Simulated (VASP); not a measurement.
The system is LiRhBr2.

```xyz
8
Lattice="0.0000 3.9760 0.0000 6.8879 -1.9880 0.0000 0.0000 0.0000 -6.9735" Properties=species:S:1:pos:R:3 pbc="T T T"
Li    1.4175    0.0000   -1.7434
Li    5.4704    1.9880   -5.2302
Br    0.0000    0.0000    0.0000
Br    0.0000    0.0000   -3.4868
Br    4.1851    0.0000   -5.2302
Br    2.7028    1.9880   -1.7434
Rh    1.7509    1.9880   -5.2302
Rh    5.1370    0.0000   -1.7434
```

- Program: VASP 6.6.1
- Task: relaxation of cell and atoms
- Functional: LDA
- Potentials or basis: VASP PAW LDA potentials, release 64 (Li_sv, Br, Rh_pv)
- Cutoff: 600 eV
- k mesh: 6 × 6 × 3
- Occupations: fermi-dirac, width 0.05 eV
- Spin: no spin polarisation

At the start: pressure -5.8 GPa; volume 23.87 Å³/atom.

**Question.** Where does the relaxation end?

**Answer.** Over 27 steps the energy falls by 528.2 meV/atom and the volume is 19.29 Å³/atom (-19.2 %); space group Cmcm (No. 63, to 0.1 Å) before and after.

Step by step:
```csv
step,energy change (eV),largest force (eV/Å),pressure (GPa),volume (Å³)
1,0.0000,1.3773,-5.81,190.98
2,-1.1051,1.9691,-3.63,167.97
3,-1.7048,2.6723,2.97,144.60
4,-2.4995,1.9671,4.87,139.96
5,-2.7454,1.6454,12.05,133.51
6,-2.8211,1.1121,8.51,135.93
7,-3.5445,0.7594,1.03,150.28
8,-3.6539,0.5422,-2.13,160.15
9,-3.7776,0.6143,-1.42,158.72
10,-3.9388,0.8366,1.60,154.48
11,-4.0151,0.6585,1.06,155.30
12,-4.1148,0.4960,0.04,157.67
13,-4.1151,0.4910,0.00,157.81
14,-4.1393,0.3919,-0.22,157.67
15,-4.1850,0.2321,-0.81,157.25
16,-4.1547,0.4250,-1.48,156.40
17,-4.1932,0.1579,-1.09,156.99
18,-4.2043,0.0777,0.49,152.75
19,-4.2057,0.0994,0.09,153.78
20,-4.2095,0.0951,0.06,153.71
21,-4.2156,0.0926,0.00,153.47
22,-4.2159,0.1020,-0.01,153.41
23,-4.2197,0.0677,0.13,153.27
24,-4.2219,0.0165,0.37,153.05
25,-4.2241,0.0262,0.04,153.93
26,-4.2244,0.0310,-0.13,154.38
27,-4.2254,0.0238,-0.08,154.31
```

Final structure:
```yaml
crystal:
  lattice:
    - [0.00000, 3.50935, 0.00000]
    - [6.55538, -1.75467, 0.00000]
    - [0.00000, 0.00000, -6.70772]
  atoms:
    - { symbol: Li, position: [0.14160, 0.28319, 0.25000] }
    - { symbol: Li, position: [0.85840, 0.71681, 0.75000] }
    - { symbol: Br, position: [0.00000, 0.00000, 0.00000] }
    - { symbol: Br, position: [0.00000, 0.00000, 0.50000] }
    - { symbol: Br, position: [0.22536, 0.45072, 0.75000] }
    - { symbol: Br, position: [0.77464, 0.54928, 0.25000] }
    - { symbol: Rh, position: [0.57979, 0.15958, 0.75000] }
    - { symbol: Rh, position: [0.42021, 0.84042, 0.25000] }
```

Caveat: the cutoff is under 1.25 times the usual one of these potentials, so pressure, stress and relaxed cells hold a basis-set (Pulay) error; the volume moved by over 15 % at a fixed basis, so the end points are rough.

Timing: the LDA cell relaxation behind this (8 atoms in its input) took 59 min of wall time on one MPI rank of Intel Xeon Platinum 8488C (Sapphire Rapids). Launch command: `mpirun -np 1 vasp_std > vasp.out`. The host was shared with other jobs, which can slow a run.
